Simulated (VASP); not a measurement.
Input of a VASP 6.6.1 run:

Contents of INCAR:

```
SYSTEM = SrTiO3
ALGO = Normal ; EDIFF = 1E-6
ENCUT = 520 ; GGA = PS
ISIF = 2 ; ISMEAR = 0
LASPH = .TRUE. ; LCHARG = .FALSE.
LREAL = .FALSE. ; LWAVE = .FALSE.
NBANDS = 28 ; NELM = 60
PREC = Accurate ; SIGMA = 0.05
```

Contents of KPOINTS:

```
k-points
0
G
  8 8 8
  0 0 0
```

The input POSCAR:

```
SrTiO3
1.0
    3.9883981389      0.0000000000      0.0000000000
    0.0000000000      3.7938421321      0.0000000000
    0.0000000000      0.0000000000      3.8911201355
Sr Ti O
1 1 3
Direct
    0.0000000000      0.0000000000      0.0000000000
    0.5000000000      0.5000000000      0.5000000000
    0.0000000000      0.5000000000      0.5000000000
    0.5000000000      0.0000000000      0.5000000000
    0.5000000000      0.5000000000      0.0000000000
```

Potentials or basis: VASP PAW PBE potentials, release 64 (Sr_sv, Ti_sv, O).

The run is started by

```console
$ cat potpaw_PBE.64/Sr_sv/POTCAR potpaw_PBE.64/Ti_sv/POTCAR potpaw_PBE.64/O/POTCAR > POTCAR
$ mpirun -np 1 vasp_std > vasp.out
```

(1) What does it give for the band gap on the k mesh?

(2) Predict the pressure.

Results:

(1) 1.72 eV (least direct gap 2.10 eV).

(2) 1.4 GPa.

Caveat: the cell differs from its parent crystal (strain +0.0250 x Voigt [1, -1, 0, 0, 0, 0]); the stress differs along the axes, from -5 to 8 GPa; the PAW data sets were made with another functional, which shifts forces and pressure a little.

Timing: a run of the PBEsol single point behind this (5 atoms in its input) took 84 s of wall time on one MPI rank of Intel Xeon 6975P-C (Granite Rapids). The host was shared with other jobs, which can slow a run.
